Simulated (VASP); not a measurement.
Wanted: the native input for a VASP 6.6.1 run.

```yaml
Task: single point
Functional: PBE
Potentials_or_basis: VASP PAW PBE potentials, release 64 (In_d)
Cutoff: 520 eV
k_mesh: 20 × 20 × 20
Occupations: gaussian, width 0.15 eV
Spin: no spin polarisation
Dipole_correction: no
Further_INCAR_settings: ALGO = Fast; EDIFF = 1e-06; NBANDS = 12
```

The structure of In lies in POSCAR:

```
In
1.0
   -1.7295217305      1.7295217305      2.2978425712
    1.7295217305     -1.7295217305      2.2978425712
    1.7295217305      1.7295217305     -2.2978425712
In
1
Direct
    0.0000000000      0.0000000000      0.0000000000
```

One way to write it, as run:

INCAR

```
SYSTEM = In
PREC     = Accurate       ! precision mode
ENCUT    = 520            ! plane-wave cutoff, eV
EDIFF    = 1E-6           ! SCF threshold, eV
ISMEAR   = 0              ! smearing method
SIGMA    = 0.15           ! smearing width, eV
LREAL    = .False.        ! projectors in reciprocal space
LASPH    = .True.         ! aspherical terms in the spheres
NELM     = 60             ! most SCF steps
ALGO     = Fast           ! electronic algorithm
ISIF     = 2              ! what is computed and relaxed
LWAVE    = .False.        ! write WAVECAR
LCHARG   = .False.        ! write CHGCAR
GGA      = PE             ! functional
NBANDS   = 12             ! bands
```

KPOINTS

```
Automatic mesh
0
Gamma
  20 20 20
  0 0 0
```

Potentials or basis: VASP PAW PBE potentials, release 64 (In_d).

Launch:

```console
$ cat potpaw_PBE.64/In_d/POTCAR > POTCAR
$ mpirun -np 1 vasp_std > vasp.out
```

Results of the run:

```
Pressure               : 0.0 GPa
Band gap on the k mesh : zero (an odd number of electrons rules out a gap without spin polarisation)
```

Caveat: spin-orbit coupling is left out, which moves the levels of the heavy elements.

Run time: 3.1 min on 1 thread of Intel(R) Xeon(R) Platinum 8488C (Sapphire Rapids), on a shared host, peak memory 0.32 GiB.
